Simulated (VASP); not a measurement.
A run of VASP 6.6.1:

File INCAR:

```
  ALGO = Normal
  EDIFF = 1E-6
  ENCUT = 520
  GGA = PE
  ISIF = 2
  ISMEAR = 0
  ISPIN = 2
  LASPH = True
  LCHARG = True
  LELF = True
  LORBIT = 11
  LREAL = Auto
  LVHAR = True
  LWAVE = False
  MAGMOM = 0 0 0 0 0 0 0 0 0 0 0 0 0 0 0 0 0
  NBANDS = 52
  NELM = 150
  PREC = Accurate
  SIGMA = 0.05
```

Contents of KPOINTS:

```
k-points
0
Gamma
  2 2 2
```

POSCAR

```
LiSi16
1.0
    0.0000000000      5.4300000000      5.4300000000
    5.4300000000      0.0000000000      5.4300000000
    5.4300000000      5.4300000000      0.0000000000
Si Li
16 1
Direct
   -0.0034302026      0.0004677716      0.0072515654
    0.1142092081      0.1219366483      0.1444195212
    0.0031164825      0.0106860958      0.5103991713
    0.1294519337      0.1326246777      0.6323370166
   -0.0148325046      0.5060358195      0.0057494475
    0.1192524862      0.6257570902      0.1254696133
   -0.0034304788      0.5075391344      0.5001802026
    0.1142087477      0.6447063536      0.6216500000
    0.4986297422     -0.0079855433      0.0062621547
    0.6219775322      0.1229817680      0.1256368324
    0.5038714549      0.0000880295      0.4998000000
    0.6368808471      0.1215725599      0.6212850829
    0.4914598527      0.4951793738     -0.0051086556
    0.6135087477      0.6201962247      0.1199091160
    0.4986291897      0.5065494475      0.4917275322
    0.6219771639      0.6259248619      0.6226939227
    0.2753560773      0.2817372928      0.7814505525
```

Potentials or basis: VASP PAW PBE potentials, release 64 (Si, Li_sv).

Run with:

```bash
$ cat potpaw_PBE.64/Si/POTCAR potpaw_PBE.64/Li_sv/POTCAR > POTCAR
$ mpirun -np 1 vasp_std > vasp.out
```

Hardware: 1 thread of Intel(R) Xeon(R) Platinum 8259CL CPU @ 2.50GHz (Skylake/Cascade Lake), with other jobs on the host.

Problem. Estimate the wall time of this run.

Solution. Run time: 7.1 min on 1 thread of Intel(R) Xeon(R) Platinum 8259CL CPU @ 2.50GHz (Skylake/Cascade Lake) (shared host), peak memory 0.67 GiB. Counts: scf iterations 15, k points 6.
